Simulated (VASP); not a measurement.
# La4NbO3 (I422) in VASP: single point with PBE

Aim: the single point of La4NbO3 with PBE.

Program: VASP 6.6.1. These are calculated values, not measurements. Logs are shortened: lines on timing, memory, paths and dates and some standing lists are left out, and cuts for length are marked.

### Step 1. The cell of the first run

The structure is tetragonal, space group I422 (No. 97). Conventional cell: a = 7.441 Å, b = 7.441 Å, c = 6.183 Å, α = 90.00°, β = 90.00°, γ = 90.00°. La (site symmetry 2) has 4 O at 2.38 to 3.16 Å and 2 Nb at 3.16 Å within 3.2 Å. Nb (site symmetry 422) has 6 O at 3.09 to 3.72 Å and 8 La at 3.16 Å within 4.1 Å. O (site symmetry 222) has 4 La at 2.38 Å and 2 O at 3.09 Å within 3.1 Å. O (site symmetry 422) has 2 Nb at 3.09 Å and 8 La at 3.16 Å and 4 O at 3.72 Å within 4.1 Å.

The cell was generated, and may not be a known phase.

### Step 2. Single point, PBE

INCAR reads:

```
PREC = Accurate
ENCUT = 600
EDIFF = 1E-6
ISMEAR = 0
SIGMA = 0.2
LREAL = False
LASPH = True
NELM = 200
ALGO = Normal
ISIF = 2
LWAVE = False
LCHARG = False
GGA = PE
NBANDS = 48
GGA_COMPAT = False
LMAXMIX = 6
```

KPOINTS reads:

```
regular mesh
0
Gamma
  4 4 4
```

POSCAR reads:

```
La4NbO3
1.0
   -3.7203073829      3.7203073829      3.0912830421
    3.7203073829     -3.7203073829      3.0912830421
    3.7203073829      3.7203073829     -3.0912830421
La Nb O
4 1 3
Direct
    0.9215780479      0.4215780479      0.8431560959
    0.5784219521      0.0784219521      0.1568439041
    0.0784219521      0.9215780479      0.5000000000
    0.4215780479      0.5784219521      0.5000000000
    0.0000000000      0.0000000000      0.0000000000
    0.5000000000      0.0000000000      0.5000000000
    0.0000000000      0.5000000000      0.5000000000
    0.5000000000      0.5000000000      0.0000000000
```

Potentials or basis: VASP PAW PBE potentials, release 64 (La, Nb_sv, O).

The run is started by

```
> cat potpaw_PBE.64/La/POTCAR potpaw_PBE.64/Nb_sv/POTCAR potpaw_PBE.64/O/POTCAR > POTCAR
> mpirun -np 1 vasp_std > vasp.out
```

OUTCAR:

```text
PREC = Accurate
   ENCUT = 600
   EDIFF = 1E-6
   ISMEAR = 0
   LREAL = False
   LASPH = True
   NELM = 200
   ISIF = 2
   GGA = PE

 ion  position               nearest neighbor table
   1  0.922  0.422  0.843-   6 2.38   7 2.38   5 3.16   5 3.16   2 3.50   2 3.50   2 3.61
   2  0.578  0.078  0.157-   7 2.38   6 2.38   5 3.16   5 3.16   1 3.50   1 3.50   1 3.61
   3  0.078  0.922  0.500-   6 2.38   7 2.38   5 3.16   5 3.16   4 3.50   4 3.50   4 3.61
   4  0.422  0.578  0.500-   6 2.38   7 2.38   5 3.16   5 3.16   3 3.50   3 3.50   3 3.61
   5  0.000  0.000  0.000-   1 3.16   2 3.16   4 3.16   3 3.16   3 3.16   4 3.16   1 3.16   2 3.16

   6  0.500  0.000  0.500-   3 2.38   4 2.38   1 2.38   2 2.38
   7  0.000  0.500  0.500-   3 2.38   4 2.38   2 2.38   1 2.38
   8  0.500  0.500  0.000-

  LATTYP: Found a body centered tetragonal cell.
 ALAT       =     7.4406147658
 C/A-ratio  =     0.8309214062

  Lattice vectors:

 A1 = (  -3.7203073829,   3.7203073829,   3.0912830421)
 A2 = (   3.7203073829,  -3.7203073829,   3.0912830421)
 A3 = (   3.7203073829,   3.7203073829,  -3.0912830421)

Analysis of symmetry for initial positions (statically):
=====================================================================
 Subroutine PRICEL returns:
 Original cell was already a primitive cell.

 Routine SETGRP: Setting up the symmetry group for a
 body centered tetragonal supercell.

 Subroutine GETGRP returns: Found  8 space group operations
 (whereof  8 operations were pure point group operations)
 out of a pool of 16 trial point group operations.

The static configuration has the point symmetry D_4 .

Analysis of symmetry for dynamics (positions and initial velocities):
=====================================================================
 Subroutine PRICEL returns:
 Original cell was already a primitive cell.

 Routine SETGRP: Setting up the symmetry group for a
 body centered tetragonal supercell.

 Subroutine GETGRP returns: Found  8 space group operations
 (whereof  8 operations were pure point group operations)
 out of a pool of 16 trial point group operations.

The dynamic configuration has the point symmetry D_4 .

 Subroutine INISYM returns: Found  8 space group operations
 (whereof  8 operations are pure point group operations),
 and found     1 'primitive' translations

----------------------------------------------------------------------------------------

                                     Primitive cell

  volume of cell :     171.1419

  direct lattice vectors                    reciprocal lattice vectors
    -3.720307383  3.720307383  3.091283042     0.000000000  0.134397497  0.161745137
     3.720307383 -3.720307383  3.091283042     0.134397497  0.000000000  0.161745137
     3.720307383  3.720307383 -3.091283042     0.134397497  0.134397497  0.000000000

  length of vectors
     6.102245889  6.102245889  6.102245889     0.210295451  0.210295451  0.190066763

  position of ions in fractional coordinates (direct lattice)
     0.921578048  0.421578048  0.843156096
     0.578421952  0.078421952  0.156843904
     0.078421952  0.921578048  0.500000000
     0.421578048  0.578421952  0.500000000
     0.000000000  0.000000000  0.000000000
     0.500000000  0.000000000  0.500000000
     0.000000000  0.500000000  0.500000000
     0.500000000  0.500000000  0.000000000

  ion indices of the primitive-cell ions
   primitive index   ion index
                 1           1
                 2           2
                 3           3
                 4           4
                 5           5
                 6           6
                 7           7
                 8           8

----------------------------------------------------------------------------------------

 KPOINTS: regular mesh

Automatic generation of k-mesh.
 Grid dimensions read from file:
 generate k-points for:    4    4    4

 Generating k-lattice:

  Cartesian coordinates                     Fractional coordinates (reciprocal lattice)
     0.000000000  0.033599374  0.040436284     0.250000000  0.000000000  0.000000000
     0.033599374  0.000000000  0.040436284     0.000000000  0.250000000  0.000000000
     0.033599374  0.033599374  0.000000000     0.000000000  0.000000000  0.250000000

  Length of vectors
     0.052573863  0.052573863  0.047516691

  Shift w.r.t. Gamma in fractional coordinates (k-lattice)
     0.000000000  0.000000000  0.000000000

 Subroutine IBZKPT returns following result:
 ===========================================

 Found     13 irreducible k-points:

 Following reciprocal coordinates:
            Coordinates               Weight
  0.000000  0.000000  0.000000      1.000000
  0.250000  0.000000  0.000000      8.000000
  0.500000  0.000000  0.000000      4.000000
  0.250000  0.250000  0.000000      8.000000
  0.500000  0.250000  0.000000     16.000000
 -0.250000  0.250000  0.000000      4.000000
  0.500000  0.500000  0.000000      2.000000
  0.250000  0.250000  0.250000      2.000000
 -0.250000  0.250000  0.250000      4.000000
  0.500000  0.500000  0.250000      4.000000
 -0.250000  0.500000  0.250000      8.000000
 -0.250000 -0.250000  0.250000      2.000000
  0.500000  0.500000  0.500000      1.000000
   k-points           NKPTS =     13   k-points in BZ     NKDIM =     13   number of bands    NBANDS=     48
   number of dos      NEDOS =    301   number of ions     NIONS =      8
   total plane-waves  NPLWV = 125000
   dimension x,y,z NGX =    50 NGY =   50 NGZ =   50
   dimension x,y,z NGXF=   100 NGYF=  100 NGZF=  100
   ions per type =               4   1   3
   NGX,Y,Z   is equivalent  to a cutoff of  13.62, 13.62, 13.62 a.u.
   NGXF,Y,Z  is equivalent  to a cutoff of  27.24, 27.24, 27.24 a.u.
 SYSTEM =  unknown system
   PREC   = accura    normal or accurate (medium, high low for compatibility)
   ISTART =      0    job   : 0-new  1-cont  2-samecut
   ICHARG =      2    charge: 1-file 2-atom 10-const
   ISPIN  =      1    spin polarized calculation?
   LNONCOLLINEAR =      F non collinear calculations
   LSORBIT =      F    spin-orbit coupling
   LASPH  =      T    aspherical Exc in radial PAW
   ENCUT  =  600.0 eV  44.10 Ry    6.64 a.u.  12.19 12.19 12.19*2*pi/ulx,y,z
   NELM   =    200;   NELMIN=  2; NELMDL= -5     # of ELM steps
   EDIFF  = 0.1E-05   stopping-criterion for ELM
   LREAL  =      F    real-space projection
   EDIFFG = 0.1E-04   stopping-criterion for IOM
   NSW    =      0    number of steps for IOM
   IBRION =     -1    ionic relax: 0-MD 1-quasi-New 2-CG
   NFREE  =      0    steps in history (QN), initial steepest desc. (CG)
   ISIF   =      2    stress and relaxation
   ISYM   =      2    0-nonsym 1-usesym 2-fastsym
   POTIM  = 0.5000    time-step for ionic-motion
   TEBEG  =    0.0;   TEEND  =   0.0 temperature during run
   PSTRESS=    0.0 pullay stress
   NELECT =      75.0000    total number of electrons
   NUPDOWN=      -1.0000    fix difference up-down
   EMIN   =  10.00;   EMAX   =-10.00  energy-range for DOS
   EFERMI =   0.00;   METHOD = LEGACY
   ISMEAR =     0;   SIGMA  =   0.20  broadening in eV -4-tet -1-fermi 0-gaus
   EFERMI_NEDOS =   21; number of points for ismear=-14 and -15
   IALGO  =     38    algorithm
   IMIX   =      4    mixing-type and parameters
     AMIX     =   0.40;   BMIX     =  1.00
     AMIX_MAG =   1.60;   BMIX_MAG =  1.00
  volume/ion in A,a.u.               =      21.39       144.37
  Fermi-wavevector in a.u.,A,eV,Ry     =   1.243492  2.349860 21.038324  1.546273
  Thomas-Fermi vector in A             =   2.377801
   LORBIT       =      0    0 simple, 1 ext, 2 COOP (PROOUT), +10 PAW based schemes
   GGA     = PE    functional components
   LHFCALC =     F    Hartree Fock is set to
   AEXX    =    0.0000 exact exchange contribution
   IVDW    =     0    specifies the selected vdW correction
   LEPSILON=     F    determine dielectric tensor
   LRPA    =     F    only Hartree local field effects (RPA)
 non-spin polarized calculation
 Gauss-broadening in eV      SIGMA  =   0.20
  energy-cutoff  :      600.00
  volume of cell :      171.14
 maximum number of plane-waves:      5732
 NGX is ok and might be reduce to    50

 number of electron      75.0000000 magnetization

 Free energy of the ion-electron system (eV)
  ---------------------------------------------------
  ext. energy  EPLUGINS =         0.00000000
  ---------------------------------------------------
  free energy    TOTEN  =       -55.77226822 eV

  energy without entropy =      -55.66811621  energy(sigma->0) =      -55.72019222

 E-fermi :   9.2229     XC(G=0): -10.3979

 val. band max:        9.1863218278   @ k =   0.5000   0.5000   0.2500
 cond. band min:       9.2375758157   @ k =   0.5000   0.5000   0.5000
 fundamental gap:      0.0512539879
 Fermi energy:         9.2229015499

 k-point     1 :       0.0000    0.0000    0.0000
  band No.  band energies     occupation
      1     -45.0452      2.00000
      2     -23.7789      2.00000
      3     -23.5832      2.00000
      4     -23.4609      2.00000
      5     -23.4609      2.00000
      6     -21.3114      2.00000
[... 40 lines left out ...]
     47      10.8879      0.00000
     48      10.9002      0.00000

 k-point     2 :       0.2500    0.0000    0.0000
  band No.  band energies     occupation
      1     -45.0452      2.00000
      2     -23.7316      2.00000
      3     -23.5833      2.00000
      4     -23.4971      2.00000
      5     -23.4865      2.00000
      6     -21.3066      2.00000
[... 40 lines left out ...]
     47      10.8424      0.00000
     48      10.9251      0.00000

 k-point     3 :       0.5000    0.0000    0.0000
  band No.  band energies     occupation
      1     -45.0452      2.00000
      2     -23.6316      2.00000
      3     -23.6182      2.00000
      4     -23.5347      2.00000
      5     -23.5284      2.00000
      6     -21.3021      2.00000
[... 499 lines left out ...]
     47      10.7172      0.00000
     48      11.0262      0.00000

 k-point    13 :       0.5000    0.5000    0.5000
  band No.  band energies     occupation
      1     -45.0452      2.00000
      2     -23.6200      2.00000
      3     -23.6200      2.00000
      4     -23.5529      2.00000
      5     -23.5404      2.00000
      6     -21.2900      2.00000
[... 40 lines left out ...]
     47      10.8465      0.00000
     48      11.0960      0.00000

------------------------ aborting loop because EDIFF is reached ----------------------------------------

  FORCE on cell =-STRESS in cart. coord.  units (eV):
  Direction    XX          YY          ZZ          XY          YZ          ZX
  --------------------------------------------------------------------------------------
  -------------------------------------------------------------------------------------
  Total       -0.2197198     -0.2197198     -0.0550724      0.0000000      0.0000000      0.0000000
  in kB       -2.0569479     -2.0569479     -0.5155703      0.0000000      0.0000000      0.0000000
  external PRESSURE =      -1.5431554 kB  Pullay stress =       0.0000000 kB

 VOLUME and BASIS-vectors are now :
 -----------------------------------------------------------------------------
  energy-cutoff  :      600.00
  volume of cell :      171.14
      direct lattice vectors                 reciprocal lattice vectors
    -3.720307383  3.720307383  3.091283042     0.000000000  0.134397497  0.161745137
     3.720307383 -3.720307383  3.091283042     0.134397497  0.000000000  0.161745137
     3.720307383  3.720307383 -3.091283042     0.134397497  0.134397497  0.000000000

 POSITION                                       TOTAL-FORCE (eV/Angst)
 -----------------------------------------------------------------------------------
      1.27665      4.99695      1.54564        -0.036250     -0.036250      0.000000
     -1.27665      2.44366      1.54564         0.036250      0.036250      0.000000
      4.99695     -1.27665      1.54564        -0.036250      0.036250     -0.000000
      2.44366      1.27665      1.54564         0.036250     -0.036250     -0.000000
      0.00000      0.00000      0.00000         0.000000      0.000000      0.000000
      0.00000      3.72031      0.00000         0.000000      0.000000      0.000000
      3.72031      0.00000      0.00000        -0.000000      0.000000      0.000000
      0.00000      0.00000      3.09128         0.000000      0.000000      0.000000
 -----------------------------------------------------------------------------------
    total drift:                                0.000000     -0.000000     -0.000000

  FREE ENERGIE OF THE ION-ELECTRON SYSTEM (eV)
  ---------------------------------------------------
  free  energy   TOTEN  =       -55.7722682192 eV

  energy  without entropy=      -55.6681162142  energy(sigma->0) =      -55.72019222
```

It took 3.9 min on 1 thread of Intel Xeon 8481C, shared host; peak memory 0.43 GiB.

What came out:

```
Free energy            : -55.7723 eV
Pressure               : -0.2 GPa
Largest force          : 0.051 eV/Å
Band gap on the k mesh : zero (an odd number of electrons rules out a gap without spin polarisation)
```

Forces in eV/Å, atoms in the order of the input:
```
La  -0.036 -0.036  0.000
La   0.036  0.036  0.000
La  -0.036  0.036  0.000
La   0.036 -0.036  0.000
Nb   0.000  0.000  0.000
O    0.000  0.000  0.000
O    0.000  0.000  0.000
O    0.000  0.000  0.000
```

Caveat: spin-orbit coupling is left out, which moves the levels of the heavy elements.

The gap in the log of VASP goes by the Fermi energy; the results here count the filled bands.